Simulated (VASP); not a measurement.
# CoSi16 (a cell with a defect) in VASP: single point with r2SCAN+D3(BJ)

Aim: the single point of CoSi16 (a cell with a defect) with r2SCAN+D3(BJ).

All numbers are computed with VASP 6.6.1; they aren't measurements. Logs are shortened: lines on timing, memory, paths and dates and some standing lists are left out, and cuts for length are marked.

## Step 1: The cell of the first run

The cell holds a defect, 17 atoms: a = 7.679 Å, b = 7.679 Å, c = 7.679 Å, α = 60.00°, β = 60.00°, γ = 60.00°.

## Step 2: Single point, r2SCAN+D3(BJ), collinear spin, ferromagnetic start

The input, POSCAR:

```
CoSi16
1.0
    0.0000000000      5.4300000000      5.4300000000
    5.4300000000      0.0000000000      5.4300000000
    5.4300000000      5.4300000000      0.0000000000
Si Co
16 1
Direct
    0.0115668508      0.0062257827     -0.0133305709
    0.1286006446      0.1271604972      0.1189949355
   -0.0091414365     -0.0103011050      0.4931939227
    0.1130182320      0.1245423573      0.6119508287
    0.0033369245      0.4998207182      0.0046938306
    0.1257260589      0.6298023020      0.1234302947
   -0.0018268877      0.4965732965      0.5114545120
    0.1283957643      0.6163443831      0.6318219153
    0.5019677716      0.0015513812      0.0023285451
    0.6275724678      0.1221273481      0.1271697053
    0.4863780847     -0.0016265193      0.5170718232
    0.6168141805      0.1249887661      0.6297062615
    0.5014052486      0.4963155617      0.0178490792
    0.6284996317      0.6267406998      0.1350432781
    0.5015261510      0.4973000000      0.5091898711
    0.6157920810      0.6217497238      0.6412508287
    0.8302602210      0.8372202578      0.3350661142
```

The input, INCAR.step1:

```
SYSTEM = CoSi16
  PREC = Accurate
  ENCUT = 580
  ISMEAR = 0
  SIGMA = 0.05
  LREAL = .FALSE.
  LASPH = .TRUE.
  NELM = 200
  ISPIN = 2
  MAGMOM = 0 0 0 0 0 0 0 0 0 0 0 0 0 0 0 0 1.11
  LMAXMIX = 4
  NBANDS = 54
  GGA = PE
  ALGO = Normal
  EDIFF = 1E-5
  LWAVE = .TRUE.
  LCHARG = .FALSE.
  GGA_COMPAT = .FALSE.
```

The input, INCAR.step2:

```
SYSTEM = CoSi16
  PREC = Accurate
  ENCUT = 580
  EDIFF = 1E-6
  ISMEAR = 0
  SIGMA = 0.05
  LREAL = .FALSE.
  LASPH = .TRUE.
  NELM = 200
  ALGO = Normal
  ISIF = 2
  LWAVE = .FALSE.
  LCHARG = .TRUE.
  ISPIN = 2
  MAGMOM = 0 0 0 0 0 0 0 0 0 0 0 0 0 0 0 0 1.11
  LORBIT = 11
  LMAXMIX = 4
  METAGGA = R2SCAN
  LMIXTAU = .TRUE.
  IVDW = 12
  VDW_S6 = 1.0
  VDW_S8 = 0.78981345
  VDW_A1 = 0.49484001
  VDW_A2 = 5.73083694
  LELF = .TRUE.
  LVHAR = .TRUE.
  NBANDS = 54
  ISTART = 1
  GGA_COMPAT = .FALSE.
```

The input, KPOINTS:

```
regular mesh
0
G
  2 2 2
  0 0 0
```

Potentials or basis: VASP PAW PBE potentials, release 64 (Si, Co).

Started as:

```
> cat potpaw_PBE.64/Si/POTCAR potpaw_PBE.64/Co/POTCAR > POTCAR
> cp INCAR.step1 INCAR
> mpirun -np 1 vasp_std > vasp.out
> cp INCAR.step2 INCAR
> mpirun -np 1 vasp_std > vasp.out
```

OUTCAR:

```text
SYSTEM = CoSi16
   PREC = Accurate
   ENCUT = 580
   EDIFF = 1E-6
   ISMEAR = 0
   LREAL = .FALSE.
   LASPH = .TRUE.
   NELM = 200
   ISIF = 2
   ISPIN = 2
   LORBIT = 11
   METAGGA = R2SCAN
   IVDW = 12
   ISTART = 1
 IVDW          = 12

 ion  position               nearest neighbor table
   1  0.012  0.006  0.987-  17 2.32   2 2.32   4 2.36   6 2.36  10 2.41
   2  0.129  0.127  0.119-   1 2.32   5 2.34   9 2.34   3 2.35
   3  0.991  0.990  0.493-   8 2.35  12 2.35   2 2.35   4 2.36  17 2.95
   4  0.113  0.125  0.612-   7 2.34  11 2.35   3 2.36   1 2.36
   5  0.003  0.500  0.005-   6 2.33   2 2.34   8 2.34  14 2.35
   6  0.126  0.630  0.123-   5 2.33  13 2.36   1 2.36  17 2.37   7 2.43
   7  0.998  0.497  0.511-  17 2.27   8 2.32   4 2.34  16 2.40   6 2.43
   8  0.128  0.616  0.632-   7 2.32   5 2.34  15 2.34   3 2.35
   9  0.502  0.002  0.002-  10 2.33  12 2.34   2 2.34  14 2.35
  10  0.628  0.122  0.127-  17 2.31   9 2.33  13 2.35   1 2.41  11 2.45
  11  0.486  0.998  0.517-  17 2.29  12 2.32   4 2.35  16 2.36  10 2.45
  12  0.617  0.125  0.630-  11 2.32  15 2.34   9 2.34   3 2.35
  13  0.501  0.496  0.018-  10 2.35  14 2.35   6 2.36  16 2.36
  14  0.628  0.627  0.135-  15 2.35  13 2.35   5 2.35   9 2.35
  15  0.502  0.497  0.509-  16 2.33  12 2.34   8 2.34  14 2.35
  16  0.616  0.622  0.641-  15 2.33  11 2.36  13 2.36   7 2.40  17 2.44
  17  0.830  0.837  0.335-   7 2.27  11 2.29  10 2.31   1 2.32   6 2.37  16 2.44   3 2.95

  LATTYP: Found a face centered cubic cell.
 ALAT       =    10.8600000000

  Lattice vectors:

 A1 = (   0.0000000000,   5.4300000000,   5.4300000000)
 A2 = (   5.4300000000,   0.0000000000,   5.4300000000)
 A3 = (   5.4300000000,   5.4300000000,   0.0000000000)

Analysis of symmetry for initial positions (statically):
=====================================================================
 Subroutine PRICEL returns:
 Original cell was already a primitive cell.

 Routine SETGRP: Setting up the symmetry group for a
 face centered cubic supercell.

 Subroutine GETGRP returns: Found  1 space group operations
 (whereof  1 operations were pure point group operations)
 out of a pool of 48 trial point group operations.

The static configuration has the point symmetry C_1 .

Analysis of symmetry for dynamics (positions and initial velocities):
=====================================================================
 Subroutine PRICEL returns:
 Original cell was already a primitive cell.

 Routine SETGRP: Setting up the symmetry group for a
 face centered cubic supercell.

 Subroutine GETGRP returns: Found  1 space group operations
 (whereof  1 operations were pure point group operations)
 out of a pool of 48 trial point group operations.

The dynamic configuration has the point symmetry C_1 .

Analysis of structural, dynamic, and magnetic symmetry:
=====================================================================
 Subroutine PRICEL returns:
 Original cell was already a primitive cell.

 Routine SETGRP: Setting up the symmetry group for a
 face centered cubic supercell.

 Subroutine GETGRP returns: Found  1 space group operations
 (whereof  1 operations were pure point group operations)
 out of a pool of 48 trial point group operations.

The overall configuration has the point symmetry C_1 .

 Subroutine INISYM returns: Found  1 space group operations
 (whereof  1 operations are pure point group operations),
 and found     1 'primitive' translations

----------------------------------------------------------------------------------------

                                     Primitive cell

  volume of cell :     320.2060

  direct lattice vectors                    reciprocal lattice vectors
     0.000000000  5.430000000  5.430000000    -0.092081031  0.092081031  0.092081031
     5.430000000  0.000000000  5.430000000     0.092081031 -0.092081031  0.092081031
     5.430000000  5.430000000  0.000000000     0.092081031  0.092081031 -0.092081031

  length of vectors
     7.679179644  7.679179644  7.679179644     0.159489025  0.159489025  0.159489025

  position of ions in fractional coordinates (direct lattice)
     0.011566851  0.006225783  0.986669429
     0.128600645  0.127160497  0.118994935
     0.990858563  0.989698895  0.493193923
     0.113018232  0.124542357  0.611950829
     0.003336924  0.499820718  0.004693831
     0.125726059  0.629802302  0.123430295
[... 75 lines left out ...]
   NGXF,Y,Z  is equivalent  to a cutoff of  25.98, 25.98, 25.98 a.u.
 SYSTEM =  CoSi16
   PREC   = accura    normal or accurate (medium, high low for compatibility)
   ISTART =      1    job   : 0-new  1-cont  2-samecut
   ICHARG =      0    charge: 1-file 2-atom 10-const
   ISPIN  =      2    spin polarized calculation?
   LNONCOLLINEAR =      F non collinear calculations
   LSORBIT =      F    spin-orbit coupling
   LASPH  =      T    aspherical Exc in radial PAW
   ENCUT  =  580.0 eV  42.63 Ry    6.53 a.u.  15.08 15.08 15.08*2*pi/ulx,y,z
   NELM   =    200;   NELMIN=  2; NELMDL=  0     # of ELM steps
   EDIFF  = 0.1E-05   stopping-criterion for ELM
   LREAL  =      F    real-space projection
   EDIFFG = 0.1E-04   stopping-criterion for IOM
   NSW    =      0    number of steps for IOM
   IBRION =     -1    ionic relax: 0-MD 1-quasi-New 2-CG
   NFREE  =      0    steps in history (QN), initial steepest desc. (CG)
   ISIF   =      2    stress and relaxation
   ISYM   =      2    0-nonsym 1-usesym 2-fastsym
   POTIM  = 0.5000    time-step for ionic-motion
   TEBEG  =    0.0;   TEEND  =   0.0 temperature during run
   PSTRESS=    0.0 pullay stress
   NELECT =      73.0000    total number of electrons
   NUPDOWN=      -1.0000    fix difference up-down
   EMIN   =  10.00;   EMAX   =-10.00  energy-range for DOS
   EFERMI =   0.00;   METHOD = LEGACY
   ISMEAR =     0;   SIGMA  =   0.05  broadening in eV -4-tet -1-fermi 0-gaus
   EFERMI_NEDOS =   21; number of points for ismear=-14 and -15
   IALGO  =     38    algorithm
   IMIX   =      4    mixing-type and parameters
     AMIX     =   0.40;   BMIX     =  1.00
     AMIX_MAG =   1.60;   BMIX_MAG =  1.00
  volume/ion in A,a.u.               =      18.84       127.11
  Fermi-wavevector in a.u.,A,eV,Ry     =   1.000090  1.889897 13.608288  1.000181
  Thomas-Fermi vector in A             =   2.132424
   LORBIT       =     11    0 simple, 1 ext, 2 COOP (PROOUT), +10 PAW based schemes
   METAGGA = R2SCAN    functional components
   LHFCALC =     F    Hartree Fock is set to
   AEXX    =    0.0000 exact exchange contribution
   IVDW    =    12    specifies the selected vdW correction
   LEPSILON=     F    determine dielectric tensor
   LRPA    =     F    only Hartree local field effects (RPA)
 spin polarized calculation
 Gauss-broadening in eV      SIGMA  =   0.05
  energy-cutoff  :      580.00
  volume of cell :      320.21
 maximum number of plane-waves:     10200
   NGX = 31   NGY = 31   NGZ = 31

 number of electron      73.0000000 magnetization       0.7911772

 Free energy of the ion-electron system (eV)
  ---------------------------------------------------
  ext. energy  EPLUGINS =         0.00000000
  ---------------------------------------------------
  free energy    TOTEN  =      -150.68017638 eV

  energy without entropy =     -150.67709069  energy(sigma->0) =     -150.67863353

 E-fermi :   6.4499     XC(G=0): -10.1526

 val. band max:        6.4074528011   @ k =   0.0000   0.0000   0.5000
 cond. band min:       6.4783808286   @ k =   0.0000   0.0000   0.0000
 fundamental gap:      0.0709280275
 Fermi energy:         6.4498685382

 spin component 1

 k-point     1 :       0.0000    0.0000    0.0000
  band No.  band energies     occupation
      1      -6.5257      1.00000
      2      -4.0779      1.00000
      3      -4.0648      1.00000
      4      -4.0349      1.00000
      5      -3.9473      1.00000
      6      -2.2706      1.00000
[... 397 lines left out ...]
     47      10.6831      0.00000
     48      10.7252      0.00000
 Fermi energy:         6.4498685382

 spin component 2

 k-point     1 :       0.0000    0.0000    0.0000
  band No.  band energies     occupation
      1      -6.5259      1.00000
      2      -4.0726      1.00000
      3      -4.0640      1.00000
      4      -4.0169      1.00000
      5      -3.9500      1.00000
      6      -2.2828      1.00000
[... 397 lines left out ...]
     47      10.6962      0.00000
     48      10.7567      0.00000
 [bands above 48 left out]

------------------------ aborting loop because EDIFF is reached ----------------------------------------

 Edisp (eV)   -2.60502

 E8    (eV) :    -0.8312

  FORCE on cell =-STRESS in cart. coord.  units (eV):
  Direction    XX          YY          ZZ          XY          YZ          ZX
  --------------------------------------------------------------------------------------
  -------------------------------------------------------------------------------------
  Total       0.68796     1.58206     0.40838     1.47308     1.23113     1.88295
  in kB       3.44227     7.91598     2.04338     7.37067     6.16008     9.42149
  external pressure =        4.47 kB  Pullay stress =        0.00 kB

 VOLUME and BASIS-vectors are now :
 -----------------------------------------------------------------------------
  energy-cutoff  :      580.00
  volume of cell :      320.21
      direct lattice vectors                 reciprocal lattice vectors
     0.000000000  5.430000000  5.430000000    -0.092081031  0.092081031  0.092081031
     5.430000000  0.000000000  5.430000000     0.092081031 -0.092081031  0.092081031
     5.430000000  5.430000000  0.000000000     0.092081031  0.092081031 -0.092081031

 POSITION                                       TOTAL-FORCE (eV/Angst)
 -----------------------------------------------------------------------------------
      5.39142      5.42042      0.09661         0.012316      0.062249     -0.033276
      1.33662      1.34444      1.38878        -0.031960     -0.057850     -0.017964
      8.05211      8.05841     10.75443        -0.032314      0.012147      0.035513
      3.99916      3.93658      1.28995         0.012856     -0.013719     -0.029457
      2.73951      0.04361      2.73215         0.023637      0.039108     -0.021712
      4.09005      1.35292      4.10252        -0.019010     -0.047359     -0.044732
[... 9 lines left out ...]
      6.85809      6.82574      6.71985        -0.026604     -0.077625      0.079797
      6.36551      6.32772      9.05442         0.102831      0.086627      0.047883
 -----------------------------------------------------------------------------------
    total drift:                                0.000711      0.000736      0.000679

  FREE ENERGIE OF THE ION-ELECTRON SYSTEM (eV)
  ---------------------------------------------------
  free  energy   TOTEN  =      -153.2851931088 eV

  energy  without entropy=     -153.2821074159  energy(sigma->0) =     -153.28365026

 total charge

# of ion       s       p       d       tot
------------------------------------------
    1        0.729   0.985   0.000   1.714
    2        0.740   0.975   0.000   1.715
    3        0.730   0.977   0.000   1.707
    4        0.751   0.939   0.000   1.690
    5        0.740   0.982   0.000   1.722
    6        0.728   0.968   0.000   1.696
[... 9 lines left out ...]
   16        0.726   0.974   0.000   1.700
   17        0.440   0.494   7.619   8.553
--------------------------------------------------
tot         12.221  16.074   7.619  35.914

 magnetization (x)

# of ion       s       p       d       tot
------------------------------------------
    1       -0.001  -0.000   0.000  -0.002
    2       -0.001   0.004   0.000   0.002
    3       -0.000  -0.000   0.000  -0.000
    4        0.000   0.008   0.000   0.008
    5       -0.003  -0.000   0.000  -0.003
    6        0.001   0.018   0.000   0.018
[... 9 lines left out ...]
   16       -0.001   0.004   0.000   0.004
   17        0.005  -0.003   0.739   0.741
--------------------------------------------------
tot         -0.011   0.085   0.739   0.814
```

It took 1.7 h on 1 thread of Oxide Virtual Turin-like, shared host; peak memory 0.9 GiB.

Results:

```yaml
Free_energy: -153.2852 eV
Pressure: 0.4 GPa
Largest_force: 0.143 eV/Å
Net_moment: 0.79 μB per cell
Site_moments: Si -0.00, +0.00, +0.01, +0.02, +0.03, -0.01 (each value once); Co +0.74 μB
Valence_electrons_inside_the_program's_atomic_spheres: Si 1.71, 1.72, 1.69, 1.70 (each value once); Co 8.55
Dispersion_energy_per_atom: -0.153 eV
```

Forces on the atoms (eV/Å):
```
Si   0.012  0.062 -0.033
Si  -0.032 -0.058 -0.018
Si  -0.032  0.012  0.036
Si   0.013 -0.014 -0.029
Si   0.024  0.039 -0.022
Si  -0.019 -0.047 -0.045
Si  -0.003 -0.010  0.047
Si   0.027  0.009 -0.038
Si   0.037  0.030 -0.004
Si   0.006 -0.009 -0.023
Si  -0.047  0.010 -0.005
Si  -0.009  0.001 -0.046
Si   0.001  0.015  0.055
Si  -0.052 -0.053 -0.021
Si  -0.002  0.004  0.017
Si  -0.027 -0.078  0.080
Co   0.103  0.087  0.048
```

Stress tensor (GPa, compression positive):
```
0.34 0.74 0.94
0.74 0.79 0.62
0.94 0.62 0.20
```

Levels at points of the mesh, in eV from the Fermi level:
Spin up:
```
           k point  band 33  band 34  band 35  band 36  band 37  band 38  band 39  band 40  band 41  band 42
(0.00, 0.00, 0.00)    -0.91    -0.86    -0.39    -0.11     0.03     0.19     0.49     0.62     0.64     1.01
(0.50, 0.00, 0.00)    -1.34    -1.00    -0.74    -0.61    -0.45     0.94     1.26     1.39     1.47     1.52
(0.00, 0.50, 0.00)    -1.29    -1.01    -0.73    -0.65    -0.43     0.97     1.25     1.40     1.48     1.53
(0.00, 0.00, 0.50)    -1.36    -1.00    -0.75    -0.60    -0.43     0.88     1.29     1.36     1.45     1.53
(0.50, 0.50, 0.50)    -1.14    -1.09    -1.05    -0.28    -0.06     0.98     1.19     1.54     1.56     1.90
(0.50, 0.50, 0.00)    -1.46    -1.18    -0.99    -0.81    -0.65     0.87     1.18     2.20     2.26     2.46
(0.00, 0.50, 0.50)    -1.39    -1.17    -1.03    -0.83    -0.63     0.87     1.17     2.21     2.25     2.47
(0.50, 0.00, 0.50)    -1.41    -1.17    -1.10    -0.81    -0.58     0.88     1.18     2.21     2.25     2.48
```
Spin down:
```
           k point  band 33  band 34  band 35  band 36  band 37  band 38  band 39  band 40
(0.00, 0.00, 0.00)    -0.53    -0.45    -0.31    -0.06     0.10     0.39     0.61     0.64
(0.50, 0.00, 0.00)    -0.93    -0.54    -0.40    -0.16     0.32     0.98     1.29     1.41
(0.00, 0.50, 0.00)    -0.98    -0.52    -0.38    -0.19     0.44     1.01     1.28     1.43
(0.00, 0.00, 0.50)    -0.96    -0.51    -0.40    -0.04     0.14     0.94     1.32     1.37
(0.50, 0.50, 0.50)    -0.54    -0.40    -0.31    -0.13     0.34     1.06     1.19     1.54
(0.50, 0.50, 0.00)    -0.77    -0.48    -0.33    -0.25    -0.14     0.91     1.34     2.21
(0.00, 0.50, 0.50)    -0.97    -0.56    -0.36    -0.21     0.12     0.91     1.32     2.20
(0.50, 0.00, 0.50)    -1.10    -0.52    -0.35    -0.24     0.22     0.92     1.31     2.21
```

Caveat: the k points lie up to 0.50 Å⁻¹ apart; the PAW data sets were made with another functional, which shifts forces and pressure a little.
